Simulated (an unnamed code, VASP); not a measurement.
Au: VASP beside the unnamed code

Contents of POSCAR:

```
Au
1.0
   -1.7235597600      1.7235597600      1.5246874800
    1.7235597600     -1.7235597600      1.5246874800
    1.7235597600      1.7235597600     -1.5246874800
Au
1
Direct
    0.0000000000      0.0000000000      0.0000000000
```

File INCAR.step1:

```
  PREC = Accurate
  ENCUT = 520
  ISMEAR = 0
  SIGMA = 0.15
  LREAL = F
  LASPH = T
  NELM = 80
  NBANDS = 12
  GGA = PE
  ALGO = Normal
  EDIFF = 1E-4
  LWAVE = T
  LCHARG = F
```

Contents of INCAR.step2:

```
  PREC = Accurate
  ENCUT = 520
  EDIFF = 1E-6
  ISMEAR = 0
  SIGMA = 0.15
  LREAL = F
  LASPH = T
  NELM = 80
  ALGO = Normal
  ISIF = 2
  LWAVE = F
  LCHARG = T
  METAGGA = R2SCAN
  LMIXTAU = T
  LELF = T
  LVHAR = T
  NBANDS = 12
  ISTART = 1
```

The input KPOINTS:

```
Automatic mesh
0
Gamma
  24 24 24
```

Input for the unnamed code:

```yaml
crystal:
  lattice:
    - [-1.72355976, 1.72355976, 1.52468748]
    - [1.72355976, -1.72355976, 1.52468748]
    - [1.72355976, 1.72355976, -1.52468748]
  atoms:
    - { symbol: Au, position: [0.0, 0.0, 0.0] }
basis:
  ecutwfc: 500
kpoints:
  mp_grid: { grid: [24, 24, 24] }
hamiltonian:
  xc: r2scan
scf:
  occupations: { method: gaussian, width: 0.15 }
output:
  forces: true
  stress: true
  eigenvalues: true
```

Change from the starting cell: strain +0.040 along x and y, -0.080 along z, atoms carried along.

Alike in both runs: task single point; functional r2SCAN; k mesh 24 × 24 × 24; occupations gaussian, width 0.15 eV; no spin polarisation.

|  | VASP | unnamed code |
| --- | --- | --- |
| version | VASP 6.6.1 | unnamed code |
| potentials or method | VASP PAW PBE potentials, release 64 (Au) | scalar-relativistic, plane waves, PAW |
| plane-wave cutoff (eV) | 520 | 500 |
| valence electrons in the cell | 11 | 19 |

The unnamed code gave:

* gap on the k mesh at the Fermi level (eV): none
* pressure (GPa): -3.8
* traceless stress, the component that is largest in VASP (GPa): -0.71

Task: What did VASP give for the same quantities?

Result: gap on the k mesh at the Fermi level (eV): none; pressure (GPa): -3.6; traceless stress, the component that is largest in VASP (GPa): -0.73.

VASP's potentials were made for PBE, not for r2SCAN. A gap of «none» marks a metal or a gap that the smearing closes. With one functional, cell and mesh, what is left measures potentials, basis and numerics. VASP's potentials hold 11 valence electrons a cell and the unnamed code's 19, so a difference there can come from the potentials and not from the codes.

Spin-orbit coupling is off throughout.

How long it took:

- unnamed code: 9.8 s of wall time on 1 thread of an AMD EPYC 9R45 (Zen 5), started by `dft run input.yaml --threads 1 --pin off --max-ram 2560MiB --backend cpu --events-out ev --progress --plain --runs-dir out`.

Each time is that of a single run on a host shared with other jobs, which can slow it. A time includes anything else that the run computed. The unnamed code was a development build. These times show the scale of the cost.
